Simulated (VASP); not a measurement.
A run of VASP 6.6.1 is set up as follows.

File INCAR:

```
SYSTEM = C
PREC = Accurate ; ENCUT = 520
EDIFF = 1E-6 ; ISMEAR = -1
SIGMA = 0.05 ; LREAL = .False.
LASPH = .True. ; NELM = 120
ALGO = Normal ; ISIF = 2
LWAVE = .False. ; LCHARG = .False.
LDIPOL = .True. ; IDIPOL = 3
DIPOL = 0.5 0.5 0.500 ; GGA = PE
NBANDS = 8 ; GGA_COMPAT = .False.
NELMDL = -8
```

KPOINTS

```
Automatic mesh
0
Gamma
  7 15 1
  0 0 0
```

POSCAR

```
C
1.0
    5.3071701051      0.0000000000      0.0000000000
    0.0000000000      2.3734386246      0.0000000000
    0.0000000000      0.0000000000     16.0000000000
C
1
Direct
    0.0000000000      0.0000000000      0.5000000000
```

Potentials or basis: VASP PAW PBE potentials, release 64 (C).

Run with:

```bash
$ cat potpaw_PBE.64/C/POTCAR > POTCAR
$ mpirun -np 1 vasp_std > vasp.out
```

(1) Estimate the band gap on the k mesh.

## Answers

(1) zero (bands 2 and 3 overlap by 1.03 eV).

Timing: the PBE single point behind this took 80 s of wall time on one MPI rank of Intel Xeon 8481C. The host was shared, so the time is rough.
